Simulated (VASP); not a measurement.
TaS2: single point with PBE+D4

The system is TaS2, a slab with vacuum.

```
S Ta
1.0
     3.34493    0.00000    0.00000
    -1.67246    2.89679    0.00000
     0.00000    0.00000   21.32000
S Ta
2 1
Cartesian
  1.6725 0.9656 7.5205
  1.6725 0.9656 10.6335
  0.0000 1.9312 9.0766
```

```json
{"Program": "VASP 6.6.1", "Task": "single point", "Functional": "PBE", "Dispersion": "D4", "Potentials or basis": "VASP PAW PBE potentials, release 64 (S, Ta_pv)", "Cutoff": "400 eV", "k mesh": "12 × 12 × 1", "Occupations": "gaussian, width 0.04 eV", "Spin": "no spin polarisation", "Dipole correction": "yes", "Further INCAR settings": "ALGO = Normal; EDIFF = 1e-06; NBANDS = 18; NELMDL = -8"}
```

```json
{"Largest force": "0.010 eV/Å", "Band gap on the k mesh": "zero (an odd number of electrons rules out a gap without spin polarisation)", "Dispersion energy per atom": "-0.238 eV"}
```

Forces on the atoms (eV/Å):
```
S    0.000  0.000 -0.007
S    0.000  0.000 -0.002
Ta   0.000  0.000  0.010
```

Levels at points of the mesh, in eV from the Fermi level:
```csv
k point,band 9,band 10,band 11,band 12,band 13,band 14
"(0.00, 0.00, 0.00)",-1.51,-1.35,-1.35,1.05,3.22,3.22
"(0.50, 0.00, 0.00)",-2.93,-1.53,-1.31,-0.27,3.54,3.91
```

Wall time 74 s on 1 thread of Intel Xeon 8481C (shared host), peak memory 0.27 GiB.

Caveat: spin-orbit coupling is left out, which moves the levels of the heavy elements; an odd number of electrons without spin polarisation forces a metal; a magnetic or distorted state may lie lower.
